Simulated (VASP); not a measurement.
# Na (P2_1/m) in VASP: a series of runs

Na is run at these levels: r2SCAN; tasks: single point.

All numbers are computed with VASP 6.6.1; they aren't measurements. Logs are shortened: lines on timing, memory, paths and dates and some standing lists are left out, and cuts for length are marked.

## Step 1: The cell of the first run

Symmetry: P2_1/m, No. 11, monoclinic system. Conventional cell: a = 3.767 Å, b = 6.154 Å, c = 3.767 Å, α = 90.00°, β = 120.00°, γ = 90.00°. Na (site symmetry m) has 12 Na at 3.61 to 3.90 Å within 4.7 Å.

## Step 2: Single point, r2SCAN (atom 1 (Na) moved by (-0.300, +0.000) A along [1 1 0] and z)

POSCAR reads:

```
Na
1.0
    3.7670009976      0.0000000000      0.0000000000
   -1.8835004988      3.2623185600      0.0000000000
    0.0000000000      0.0000000000      6.1540000000
Na
2
Direct
    0.2445076278      0.6016417372      0.2500000000
    0.6666666667      0.3333333333      0.7500000000
```

INCAR.step1 reads:

```
SYSTEM = Na
ALGO     = Normal         ! electronic algorithm
EDIFF    = 1E-4           ! SCF threshold, eV
ENCUT    = 520            ! plane-wave cutoff, eV
GGA      = PE             ! functional
ISMEAR   = 0              ! smearing method
LASPH    = .TRUE.         ! aspherical terms in the spheres
LCHARG   = .FALSE.        ! write CHGCAR
LREAL    = .FALSE.        ! projectors in reciprocal space
LWAVE    = .TRUE.         ! write WAVECAR
NBANDS   = 14             ! bands
NELM     = 60             ! most SCF steps
PREC     = Accurate       ! precision mode
SIGMA    = 0.15           ! smearing width, eV
```

INCAR.step2 reads:

```
SYSTEM = Na
ALGO     = Normal         ! electronic algorithm
EDIFF    = 1E-7           ! SCF threshold, eV
ENCUT    = 520            ! plane-wave cutoff, eV
ISIF     = 2              ! what is computed and relaxed
ISMEAR   = 0              ! smearing method
ISTART   = 1            
LASPH    = .TRUE.         ! aspherical terms in the spheres
LCHARG   = .TRUE.         ! write CHGCAR
LELF     = .TRUE.         ! ELF
LMIXTAU  = .TRUE.       
LREAL    = .FALSE.        ! projectors in reciprocal space
LVHAR    = .TRUE.       
LWAVE    = .FALSE.        ! write WAVECAR
METAGGA  = R2SCAN         ! meta-GGA
NBANDS   = 14             ! bands
NELM     = 60             ! most SCF steps
PREC     = Accurate       ! precision mode
SIGMA    = 0.15           ! smearing width, eV
```

KPOINTS reads:

```
k-points
0
G
  12 12 8
  0 0 0
```

Potentials or basis: VASP PAW PBE potentials, release 64 (Na_pv).

The run is started by

```bash
cat potpaw_PBE.64/Na_pv/POTCAR > POTCAR
cp INCAR.step1 INCAR
mpirun -np 1 vasp_std > vasp.out
cp INCAR.step2 INCAR
mpirun -np 1 vasp_std > vasp.out
```

OUTCAR:

```text
SYSTEM = Na
   EDIFF = 1E-7
   ENCUT = 520
   ISIF = 2
   ISMEAR = 0
   ISTART = 1
   LASPH = .TRUE.
   LREAL = .FALSE.
   METAGGA = R2SCAN
   NELM = 60
   PREC = Accurate

 ion  position               nearest neighbor table
   1  0.245  0.602  0.250-
   2  0.667  0.333  0.750-

  LATTYP: Found a hexagonal cell.
 ALAT       =     3.7670009976
 C/A-ratio  =     1.6336603054

  Lattice vectors:

 A1 = (   3.7670009976,   0.0000000000,   0.0000000000)
 A2 = (  -1.8835004988,   3.2623185600,   0.0000000000)
 A3 = (   0.0000000000,   0.0000000000,   6.1540000000)

Analysis of symmetry for initial positions (statically):
=====================================================================
 Subroutine PRICEL returns:
 Original cell was already a primitive cell.

 Routine SETGRP: Setting up the symmetry group for a
 hexagonal supercell.

 Subroutine GETGRP returns: Found  4 space group operations
 (whereof  1 operations were pure point group operations)
 out of a pool of 24 trial point group operations.

The static configuration has the point symmetry C_1 .
 The point group associated with its full space group is C_2h.

Analysis of symmetry for dynamics (positions and initial velocities):
=====================================================================
 Subroutine PRICEL returns:
 Original cell was already a primitive cell.

 Routine SETGRP: Setting up the symmetry group for a
 hexagonal supercell.

 Subroutine GETGRP returns: Found  4 space group operations
 (whereof  1 operations were pure point group operations)
 out of a pool of 24 trial point group operations.

The dynamic configuration has the point symmetry C_1 .
 The point group associated with its full space group is C_2h.

 Subroutine INISYM returns: Found  4 space group operations
 (whereof  1 operations are pure point group operations),
 and found     1 'primitive' translations

----------------------------------------------------------------------------------------

                                     Primitive cell

  volume of cell :      75.6275

  direct lattice vectors                    reciprocal lattice vectors
     3.767000998  0.000000000  0.000000000     0.265463163  0.153265229  0.000000000
    -1.883500499  3.262318560  0.000000000     0.000000000  0.306530457  0.000000000
     0.000000000  0.000000000  6.154000000     0.000000000  0.000000000  0.162495938

  length of vectors
     3.767000998  3.767000998  6.154000000     0.306530457  0.306530457  0.162495938

  position of ions in fractional coordinates (direct lattice)
     0.244507628  0.601641737  0.250000000
     0.666666667  0.333333333  0.750000000

  ion indices of the primitive-cell ions
   primitive index   ion index
                 1           1
                 2           2

----------------------------------------------------------------------------------------

 KPOINTS: k-points

Automatic generation of k-mesh.
 Grid dimensions read from file:
 generate k-points for:   12   12    8

 Generating k-lattice:

  Cartesian coordinates                     Fractional coordinates (reciprocal lattice)
     0.022121930  0.012772102  0.000000000     0.083333333 -0.000000000  0.000000000
     0.000000000  0.025544205  0.000000000     0.000000000  0.083333333  0.000000000
     0.000000000  0.000000000  0.020311992     0.000000000  0.000000000  0.125000000

  Length of vectors
     0.025544205  0.025544205  0.020311992

  Shift w.r.t. Gamma in fractional coordinates (k-lattice)
     0.000000000  0.000000000  0.000000000

 Subroutine IBZKPT returns following result:
 ===========================================

 Found    370 irreducible k-points:

 Following reciprocal coordinates:
            Coordinates               Weight
  0.000000  0.000000  0.000000      1.000000
  0.083333  0.000000  0.000000      2.000000
  0.000000  0.083333  0.000000      2.000000
 -0.083333  0.083333  0.000000      2.000000
  0.166667  0.000000  0.000000      2.000000
  0.000000  0.166667  0.000000      2.000000
[... 16 lines left out ...]
  0.166667  0.083333  0.000000      2.000000
 -0.083333  0.250000  0.000000      2.000000
 [... further k-points ...]
   k-points           NKPTS =    370   k-points in BZ     NKDIM =    370   number of bands    NBANDS=     14
   number of dos      NEDOS =    301   number of ions     NIONS =      2
   total plane-waves  NPLWV =  37632
   dimension x,y,z NGX =    28 NGY =   28 NGZ =   48
   dimension x,y,z NGXF=    56 NGYF=   56 NGZF=   96
   ions per type =               2
   NGX,Y,Z   is equivalent  to a cutoff of  12.36, 12.36, 12.97 a.u.
   NGXF,Y,Z  is equivalent  to a cutoff of  24.71, 24.71, 25.93 a.u.
 SYSTEM =  Na
   PREC   = accura    normal or accurate (medium, high low for compatibility)
   ISTART =      1    job   : 0-new  1-cont  2-samecut
   ICHARG =      0    charge: 1-file 2-atom 10-const
   ISPIN  =      1    spin polarized calculation?
   LNONCOLLINEAR =      F non collinear calculations
   LSORBIT =      F    spin-orbit coupling
   LASPH  =      T    aspherical Exc in radial PAW
   ENCUT  =  520.0 eV  38.22 Ry    6.18 a.u.   7.00  7.00 11.44*2*pi/ulx,y,z
   NELM   =     60;   NELMIN=  2; NELMDL=  0     # of ELM steps
   EDIFF  = 0.1E-06   stopping-criterion for ELM
   LREAL  =      F    real-space projection
   EDIFFG = 0.1E-05   stopping-criterion for IOM
   NSW    =      0    number of steps for IOM
   IBRION =     -1    ionic relax: 0-MD 1-quasi-New 2-CG
   NFREE  =      0    steps in history (QN), initial steepest desc. (CG)
   ISIF   =      2    stress and relaxation
   ISYM   =      2    0-nonsym 1-usesym 2-fastsym
   POTIM  = 0.5000    time-step for ionic-motion
   TEBEG  =    0.0;   TEEND  =   0.0 temperature during run
   PSTRESS=    0.0 pullay stress
   NELECT =      14.0000    total number of electrons
   NUPDOWN=      -1.0000    fix difference up-down
   EMIN   =  10.00;   EMAX   =-10.00  energy-range for DOS
   EFERMI =   0.00;   METHOD = LEGACY
   ISMEAR =     0;   SIGMA  =   0.15  broadening in eV -4-tet -1-fermi 0-gaus
   EFERMI_NEDOS =   21; number of points for ismear=-14 and -15
   IALGO  =     38    algorithm
   IMIX   =      4    mixing-type and parameters
     AMIX     =   0.40;   BMIX     =  1.00
     AMIX_MAG =   1.60;   BMIX_MAG =  1.00
  volume/ion in A,a.u.               =      37.81       255.18
  Fermi-wavevector in a.u.,A,eV,Ry     =   0.933020  1.763152 11.844231  0.870526
  Thomas-Fermi vector in A             =   2.059678
   LORBIT       =      0    0 simple, 1 ext, 2 COOP (PROOUT), +10 PAW based schemes
   METAGGA = R2SCAN    functional components
   LHFCALC =     F    Hartree Fock is set to
   AEXX    =    0.0000 exact exchange contribution
   IVDW    =     0    specifies the selected vdW correction
   LEPSILON=     F    determine dielectric tensor
   LRPA    =     F    only Hartree local field effects (RPA)
 non-spin polarized calculation
 Gauss-broadening in eV      SIGMA  =   0.15
  energy-cutoff  :      520.00
  volume of cell :       75.63
 maximum number of plane-waves:      2059
   NGX = 13   NGY = 13   NGZ = 23

 number of electron      14.0000007 magnetization

 Free energy of the ion-electron system (eV)
  ---------------------------------------------------
  ext. energy  EPLUGINS =         0.00000000
  ---------------------------------------------------
  free energy    TOTEN  =        -7.10854247 eV

  energy without entropy =       -7.10008241  energy(sigma->0) =       -7.10431244

 E-fermi :   0.2824     XC(G=0):  -6.8629

 val. band max:        0.2747760330   @ k =  -0.2500   0.5000   0.3750
 cond. band min:       0.3473537760   @ k =   0.0833   0.4167  -0.2500
 fundamental gap:      0.0725777430
 Fermi energy:         0.2824213739

 k-point     1 :       0.0000    0.0000    0.0000
  band No.  band energies     occupation
      1     -25.7724      2.00000
      2     -25.7446      2.00000
      3     -25.7386      2.00000
      4     -25.7380      2.00000
      5     -25.7373      2.00000
      6     -25.7367      2.00000
      7      -3.1561      2.00000
      8       0.7862      0.00000
      9       1.4419      0.00000
     10      10.7737      0.00000
     11      10.9403      0.00000
     12      11.0745      0.00000
     13      11.2335      0.00000
     14      11.6811      0.00000

 k-point     2 :       0.0833    0.0000    0.0000
  band No.  band energies     occupation
      1     -25.7715      2.00000
      2     -25.7462      2.00000
      3     -25.7399      2.00000
      4     -25.7392      2.00000
      5     -25.7376      2.00000
      6     -25.7368      2.00000
      7      -3.0477      2.00000
      8       0.8839      0.00000
      9       1.5440      0.00000
     10       9.1390      0.00000
     11      10.1179      0.00000
     12      10.5247      0.00000
     13      12.0586      0.00000
     14      12.2165      0.00000

 k-point     3 :       0.0000    0.0833    0.0000
  band No.  band energies     occupation
      1     -25.7717      2.00000
      2     -25.7452      2.00000
      3     -25.7403      2.00000
      4     -25.7385      2.00000
      5     -25.7381      2.00000
      6     -25.7374      2.00000
      7      -3.0477      2.00000
      8       0.8841      0.00000
      9       1.5451      0.00000
     10       9.0863      0.00000
     11      10.1107      0.00000
     12      10.5317      0.00000
     13      12.0368      0.00000
     14      12.3674      0.00000
[... 324 lines left out ...]
 k-point    23 :       0.1667    0.0833    0.0000
  band No.  band energies     occupation
      1     -25.7672      2.00000
      2     -25.7534      2.00000
      3     -25.7485      2.00000
      4     -25.7428      2.00000
      5     -25.7395      2.00000
      6     -25.7389      2.00000
      7      -2.4020      2.00000
      8       1.4714      0.00000
      9       2.1345      0.00000
     10       6.2722      0.00000
     11       7.5014      0.00000
     12       9.7557      0.00000
     13      10.2481      0.00000
     14      11.0006      0.00000

 k-point    24 :      -0.0833    0.2500    0.0000
  band No.  band energies     occupation
      1     -25.7684      2.00000
      2     -25.7493      2.00000
      3     -25.7478      2.00000
      4     -25.7458      2.00000
      5     -25.7405      2.00000
      6     -25.7383      2.00000
      7      -2.4019      2.00000
      8       1.4724      0.00000
      9       2.1460      0.00000
     10       6.2355      0.00000
     11       7.4111      0.00000
     12       9.8014      0.00000
     13      10.2735      0.00000
     14      10.9596      0.00000

 [... further k-points ...]

------------------------ aborting loop because EDIFF is reached ----------------------------------------

  FORCE on cell =-STRESS in cart. coord.  units (eV):
  Direction    XX          YY          ZZ          XY          YZ          ZX
  --------------------------------------------------------------------------------------
  -------------------------------------------------------------------------------------
  Total        0.0829290     -0.0689677      0.0237495      0.0744893      0.0000000      0.0000000
  in kB        1.7568607     -1.4610893      0.5031370      1.5780646      0.0000000      0.0000000
  external PRESSURE =       0.2663028 kB  Pullay stress =       0.0000000 kB

 VOLUME and BASIS-vectors are now :
 -----------------------------------------------------------------------------
  energy-cutoff  :      520.00
  volume of cell :       75.63
      direct lattice vectors                 reciprocal lattice vectors
     3.767000998  0.000000000  0.000000000     0.265463163  0.153265229  0.000000000
    -1.883500499  3.262318560  0.000000000     0.000000000  0.306530457  0.000000000
     0.000000000  0.000000000  6.154000000     0.000000000  0.000000000  0.162495938

 POSITION                                       TOTAL-FORCE (eV/Angst)
 -----------------------------------------------------------------------------------
     -0.21213      1.96275      1.53850         0.039995      0.032406     -0.000000
      1.88350      1.08744      4.61550        -0.039995     -0.032406      0.000000
 -----------------------------------------------------------------------------------
    total drift:                               -0.000159     -0.000272      0.000000

  FREE ENERGIE OF THE ION-ELECTRON SYSTEM (eV)
  ---------------------------------------------------
  free  energy   TOTEN  =        -7.1085424675 eV

  energy  without entropy=       -7.1000824085  energy(sigma->0) =       -7.10431244
```

Wall time 21 min (1 thread of Intel Xeon Platinum 8259CL at 2.50GHz (Skylake/Cascade Lake), shared host); peak memory 0.4 GiB.

Results:

```yaml
Free_energy: -7.1085 eV
Pressure: 0.0 GPa
Largest_force: 0.051 eV/Å
Band_gap_on_the_k_mesh: zero (bands 7 and 8 overlap by 4.51 eV)
```

Forces on the atoms (eV/Å):
```
Na   0.040  0.032  0.000
Na  -0.040 -0.032  0.000
```

Caveat: the cell differs from its parent crystal (atom 1 (Na) moved by (-0.300, +0.000) A along [1 1 0] and z); the PAW data sets were made with another functional, which shifts forces and pressure a little.

## Step 3: Single point, r2SCAN (atom 1 (Na) moved by (+0.150, +0.000) A along [1 1 0] and z)

POSCAR, as its differences from that of step 2:

```diff
@@ -8,3 +8,3 @@
 Direct
-    0.2445076278      0.6016417372      0.2500000000
+    0.3777461861      0.6991791314      0.2500000000
     0.6666666667      0.3333333333      0.7500000000
```

INCAR.step1 reads:

```
PREC = Accurate
ENCUT = 520
ISMEAR = 0
SIGMA = 0.15
LREAL = False
LASPH = True
NELM = 80
NBANDS = 14
GGA = PE
ALGO = Normal
EDIFF = 1E-4
LWAVE = True
LCHARG = False
```

INCAR.step2 reads:

```
PREC = Accurate
ENCUT = 520
EDIFF = 1E-7
ISMEAR = 0
SIGMA = 0.15
LREAL = False
LASPH = True
NELM = 80
ALGO = Normal
ISIF = 2
LWAVE = False
LCHARG = False
METAGGA = R2SCAN
LMIXTAU = True
NBANDS = 14
ISTART = 1
```

KPOINTS reads:

```
regular mesh
0
Gamma
  12 12 8
```

Potentials or basis: VASP PAW PBE potentials, release 64 (Na_pv).

The run is started by

```bash
cat potpaw_PBE.64/Na_pv/POTCAR > POTCAR
cp INCAR.step1 INCAR
mpirun -np 1 vasp_std > vasp.out
cp INCAR.step2 INCAR
mpirun -np 1 vasp_std > vasp.out
```

Wall time 7 min (1 thread of Intel Xeon 6975P-C (Granite Rapids), shared host); peak memory 0.4 GiB.

It converged, with:

* Free energy: -7.1138 eV
* Pressure: 0.0 GPa
* Largest force: 0.033 eV/Å
* Band gap on the k mesh: zero (bands 7 and 8 overlap by 4.51 eV)

Forces in eV/Å, atoms in the order of the input:
```
Na  -0.019 -0.027  0.000
Na   0.019  0.027  0.000
```

Stress tensor (GPa, compression positive):
```
-0.07 -0.10  0.00
-0.10  0.10  0.00
 0.00  0.00  0.00
```

Levels at points of the mesh, in eV from the Fermi level:
| k point | band 3 | band 4 | band 5 | band 6 | band 7 | band 8 | band 9 | band 10 | band 11 | band 12 |
| --- | --- | --- | --- | --- | --- | --- | --- | --- | --- | --- |
| (0.00, 0.00, 0.00) | -26.02 | -26.02 | -26.02 | -26.02 | -3.44 | 0.50 | 1.16 | 10.50 | 10.60 | 10.87 |
| (0.50, 0.00, 0.00) | -26.04 | -26.03 | -26.02 | -26.02 | 0.18 | 0.50 | 4.00 | 4.11 | 4.63 | 4.94 |
| (0.00, 0.50, 0.00) | -26.03 | -26.03 | -26.03 | -26.02 | 0.23 | 0.43 | 4.01 | 4.09 | 4.78 | 4.90 |
| (0.50, 0.50, 0.00) | -26.03 | -26.03 | -26.02 | -26.02 | 0.21 | 0.45 | 4.00 | 4.10 | 4.74 | 4.92 |
| (0.00, 0.00, 0.50) | -26.02 | -26.02 | -26.02 | -26.02 | -2.35 | -2.35 | 5.88 | 5.88 | 11.09 | 11.09 |
| (0.50, 0.00, 0.50) | -26.03 | -26.03 | -26.02 | -26.02 | 1.07 | 1.07 | 1.73 | 1.73 | 8.08 | 8.08 |
| (0.00, 0.50, 0.50) | -26.02 | -26.02 | -26.02 | -26.02 | 1.05 | 1.05 | 1.75 | 1.75 | 8.04 | 8.04 |
| (0.50, 0.50, 0.50) | -26.02 | -26.02 | -26.02 | -26.02 | 1.05 | 1.05 | 1.74 | 1.74 | 8.04 | 8.04 |

Caveat: the cell differs from its parent crystal (atom 1 (Na) moved by (+0.150, +0.000) A along [1 1 0] and z); the PAW data sets were made with another functional, which shifts forces and pressure a little.

The gap in the log of VASP goes by the Fermi energy; the results here count the filled bands.